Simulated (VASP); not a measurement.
# Zr3Si (P4mm) in VASP: single point with PBEsol

Aim: the single point of Zr3Si with PBEsol.

All numbers are computed with VASP 6.6.1; they aren't measurements. Logs are shortened: lines on timing, memory, paths and dates and some standing lists are left out, and cuts for length are marked.

## 1. The cell of the first run

It takes space group P4mm (No. 99, tetragonal). The conventional cell has a = 4.257 Å, b = 4.257 Å, c = 4.257 Å, α = 90.00°, β = 90.00°, γ = 90.00°. Within 3.8 Å of Zr (site symmetry 2mm) lie 4 Si at 2.87 to 3.15 Å and 8 Zr at 3.01 Å. Zr (site symmetry 4mm) has 8 Zr at 3.01 Å and 4 Si at 3.02 Å within 4.0 Å. Within 3.8 Å of Si (site symmetry 4mm) lie 12 Zr at 2.87 to 3.15 Å.

## 2. Single point, PBEsol (atom 4 (Si) moved 0.2 Å along z)

File INCAR:

```
SYSTEM = Zr3Si
PREC     = Accurate       ! precision mode
ENCUT    = 520            ! plane-wave cutoff, eV
EDIFF    = 1E-6           ! SCF threshold, eV
ISMEAR   = 0              ! smearing method
SIGMA    = 0.05           ! smearing width, eV
LREAL    = .FALSE.        ! projectors in reciprocal space
LASPH    = .TRUE.         ! aspherical terms in the spheres
NELM     = 100            ! most SCF steps
ALGO     = Normal         ! electronic algorithm
ISIF     = 2              ! what is computed and relaxed
LWAVE    = .FALSE.        ! write WAVECAR
LCHARG   = .FALSE.        ! write CHGCAR
GGA      = PS             ! functional
NBANDS   = 28             ! bands
```

File KPOINTS:

```
Automatic mesh
0
G
  8 8 8
  0 0 0
```

File POSCAR:

```
Zr3Si
1.0
    4.2572860831      0.0000000000      0.0000000000
    0.0000000000      4.2572860831      0.0000000000
    0.0000000000      0.0000000000      4.2572860831
Zr Si
3 1
Direct
    0.0000000000      0.5000000000      0.5000000000
    0.5000000000      0.5000000000      0.0000000000
    0.5000000000      0.0000000000      0.5000000000
    0.0000000000      0.0000000000      0.0469782852
```

Potentials or basis: VASP PAW PBE potentials, release 64 (Zr_sv, Si).

On the command line:

```sh
> cat potpaw_PBE.64/Zr_sv/POTCAR potpaw_PBE.64/Si/POTCAR > POTCAR
> mpirun -np 1 vasp_std > vasp.out
```

OUTCAR:

```text
SYSTEM = Zr3Si
   PREC = Accurate
   ENCUT = 520
   EDIFF = 1E-6
   ISMEAR = 0
   LREAL = .FALSE.
   LASPH = .TRUE.
   NELM = 100
   ISIF = 2
   GGA = PS

 ion  position               nearest neighbor table
   1  0.000  0.500  0.500-   4 2.87   4 2.87   2 3.01   2 3.01   3 3.01   3 3.01   2 3.01   3 3.01
                             2 3.01   3 3.01   4 3.15   4 3.15
   2  0.500  0.500  0.000-   1 3.01   3 3.01   1 3.01   3 3.01   3 3.01   3 3.01   1 3.01   1 3.01
                             4 3.02   4 3.02   4 3.02   4 3.02
   3  0.500  0.000  0.500-   4 2.87   4 2.87   1 3.01   2 3.01   1 3.01   2 3.01   2 3.01   1 3.01
                             2 3.01   1 3.01   4 3.15   4 3.15
   4  0.000  0.000  0.047-   1 2.87   3 2.87   1 2.87   3 2.87   2 3.02   2 3.02   2 3.02   2 3.02
                             1 3.15   3 3.15   3 3.15   1 3.15

  LATTYP: Found a simple cubic cell.
 ALAT       =     4.2572860831

  Lattice vectors:

 A1 = (   4.2572860831,   0.0000000000,   0.0000000000)
 A2 = (   0.0000000000,   4.2572860831,   0.0000000000)
 A3 = (   0.0000000000,   0.0000000000,   4.2572860831)

Analysis of symmetry for initial positions (statically):
=====================================================================
 Subroutine PRICEL returns:
 Original cell was already a primitive cell.

 Routine SETGRP: Setting up the symmetry group for a
 simple cubic supercell.

 Subroutine GETGRP returns: Found  8 space group operations
 (whereof  8 operations were pure point group operations)
 out of a pool of 48 trial point group operations.

The static configuration has the point symmetry C_4v.

Analysis of symmetry for dynamics (positions and initial velocities):
=====================================================================
 Subroutine PRICEL returns:
 Original cell was already a primitive cell.

 Routine SETGRP: Setting up the symmetry group for a
 simple cubic supercell.

 Subroutine GETGRP returns: Found  8 space group operations
 (whereof  8 operations were pure point group operations)
 out of a pool of 48 trial point group operations.

The dynamic configuration has the point symmetry C_4v.

 Subroutine INISYM returns: Found  8 space group operations
 (whereof  8 operations are pure point group operations),
 and found     1 'primitive' translations

----------------------------------------------------------------------------------------

                                     Primitive cell

[... 94 lines left out ...]
   EDIFF  = 0.1E-05   stopping-criterion for ELM
   LREAL  =      F    real-space projection
   EDIFFG = 0.1E-04   stopping-criterion for IOM
   NSW    =      0    number of steps for IOM
   IBRION =     -1    ionic relax: 0-MD 1-quasi-New 2-CG
   NFREE  =      0    steps in history (QN), initial steepest desc. (CG)
   ISIF   =      2    stress and relaxation
   ISYM   =      2    0-nonsym 1-usesym 2-fastsym
   POTIM  = 0.5000    time-step for ionic-motion
   TEBEG  =    0.0;   TEEND  =   0.0 temperature during run
   PSTRESS=    0.0 pullay stress
   NELECT =      40.0000    total number of electrons
   NUPDOWN=      -1.0000    fix difference up-down
   EMIN   =  10.00;   EMAX   =-10.00  energy-range for DOS
   EFERMI =   0.00;   METHOD = LEGACY
   ISMEAR =     0;   SIGMA  =   0.05  broadening in eV -4-tet -1-fermi 0-gaus
   EFERMI_NEDOS =   21; number of points for ismear=-14 and -15
   IALGO  =     38    algorithm
   IMIX   =      4    mixing-type and parameters
     AMIX     =   0.40;   BMIX     =  1.00
     AMIX_MAG =   1.60;   BMIX_MAG =  1.00
  volume/ion in A,a.u.               =      19.29       130.18
  Fermi-wavevector in a.u.,A,eV,Ry     =   1.315110  2.485197 23.531461  1.729514
  Thomas-Fermi vector in A             =   2.445315
   LORBIT       =      0    0 simple, 1 ext, 2 COOP (PROOUT), +10 PAW based schemes
   GGA     = PS    functional components
   LHFCALC =     F    Hartree Fock is set to
   AEXX    =    0.0000 exact exchange contribution
   IVDW    =     0    specifies the selected vdW correction
   LEPSILON=     F    determine dielectric tensor
   LRPA    =     F    only Hartree local field effects (RPA)
 non-spin polarized calculation
 Gauss-broadening in eV      SIGMA  =   0.05
  energy-cutoff  :      520.00
  volume of cell :       77.16
 maximum number of plane-waves:      2103
 NGX is ok and might be reduce to    32

 number of electron      40.0000000 magnetization

 Free energy of the ion-electron system (eV)
  ---------------------------------------------------
  ext. energy  EPLUGINS =         0.00000000
  ---------------------------------------------------
  free energy    TOTEN  =       -34.57857669 eV

  energy without entropy =      -34.57096475  energy(sigma->0) =      -34.57477072

 E-fermi :  10.0416     XC(G=0): -11.6054

 val. band max:       10.0323123558   @ k =   0.3750   0.2500   0.0000
 cond. band min:      10.0428154218   @ k =   0.2500   0.0000   0.0000
 fundamental gap:      0.0105030660
 Fermi energy:        10.0415850686

 k-point     1 :       0.0000    0.0000    0.0000
  band No.  band energies     occupation
      1     -38.5193      2.00000
      2     -38.2277      2.00000
      3     -38.2168      2.00000
      4     -17.0637      2.00000
      5     -17.0605      2.00000
      6     -17.0605      2.00000
[... 733 lines left out ...]
     27      13.2889      0.00000
     28      13.7613      0.00000

 [... further k-points ...]

------------------------ aborting loop because EDIFF is reached ----------------------------------------

  FORCE on cell =-STRESS in cart. coord.  units (eV):
  Direction    XX          YY          ZZ          XY          YZ          ZX
  --------------------------------------------------------------------------------------
  -------------------------------------------------------------------------------------
  Total        0.3582138      0.3582138      0.4044181      0.0000000      0.0000000     -0.0000000
  in kB        7.4379699      7.4379699      8.3973573      0.0000000      0.0000000     -0.0000000
  external PRESSURE =       7.7577657 kB  Pullay stress =       0.0000000 kB

 VOLUME and BASIS-vectors are now :
 -----------------------------------------------------------------------------
  energy-cutoff  :      520.00
  volume of cell :       77.16
      direct lattice vectors                 reciprocal lattice vectors
     4.257286083  0.000000000  0.000000000     0.234891426  0.000000000  0.000000000
     0.000000000  4.257286083  0.000000000     0.000000000  0.234891426  0.000000000
     0.000000000  0.000000000  4.257286083     0.000000000  0.000000000  0.234891426

 POSITION                                       TOTAL-FORCE (eV/Angst)
 -----------------------------------------------------------------------------------
      0.00000      2.12864      2.12864        -0.000000      0.000000      0.326651
      2.12864      2.12864      0.00000        -0.000000     -0.000000      0.377087
      2.12864      0.00000      2.12864         0.000000      0.000000      0.326651
      0.00000      0.00000      0.20000        -0.000000      0.000000     -1.030389
 -----------------------------------------------------------------------------------
    total drift:                                0.000000     -0.000000      0.000088

  FREE ENERGIE OF THE ION-ELECTRON SYSTEM (eV)
  ---------------------------------------------------
  free  energy   TOTEN  =       -34.5785766922 eV

  energy  without entropy=      -34.5709647460  energy(sigma->0) =      -34.57477072
```

Run time: 48 s. Hardware: 1 thread of Intel Xeon 6975P-C (Granite Rapids), shared host; peak memory 0.26 GiB.

Results:

```yaml
Free_energy: -34.5786 eV
Pressure: 0.8 GPa
Largest_force: 1.030 eV/Å
Band_gap_on_the_k_mesh: zero (bands 20 and 21 overlap by 1.10 eV)
```

Forces in eV/Å, atoms in the order of the input:
```
Zr   0.000  0.000  0.327
Zr   0.000  0.000  0.377
Zr   0.000  0.000  0.327
Si   0.000  0.000 -1.030
```

Levels at points of the mesh, in eV from the Fermi level:
```tsv
k point	band 16	band 17	band 18	band 19	band 20	band 21	band 22	band 23	band 24	band 25
(0.00, 0.00, 0.00)	-2.60	-2.19	-2.19	-2.12	-0.42	-0.42	-0.26	2.26	2.26	2.27
(0.50, 0.00, 0.00)	-2.56	-2.53	-1.41	-0.79	0.53	0.61	0.70	0.88	1.90	2.26
(0.00, 0.00, 0.50)	-2.57	-2.57	-1.42	-0.75	0.62	0.62	0.76	0.85	1.92	2.29
(0.50, 0.50, 0.00)	-3.13	-1.00	-0.77	-0.77	-0.48	0.67	0.67	1.38	2.04	2.04
(0.00, 0.50, 0.50)	-3.18	-1.00	-0.81	-0.76	-0.48	0.66	0.67	1.28	2.06	2.08
(0.50, 0.50, 0.50)	-2.68	-1.96	-1.81	-1.81	0.62	0.62	0.63	1.98	1.98	1.98
```

Caveat: the cell differs from its parent crystal (atom 4 (Si) moved 0.2 Å along z); the PAW data sets were made with another functional, which shifts forces and pressure a little.
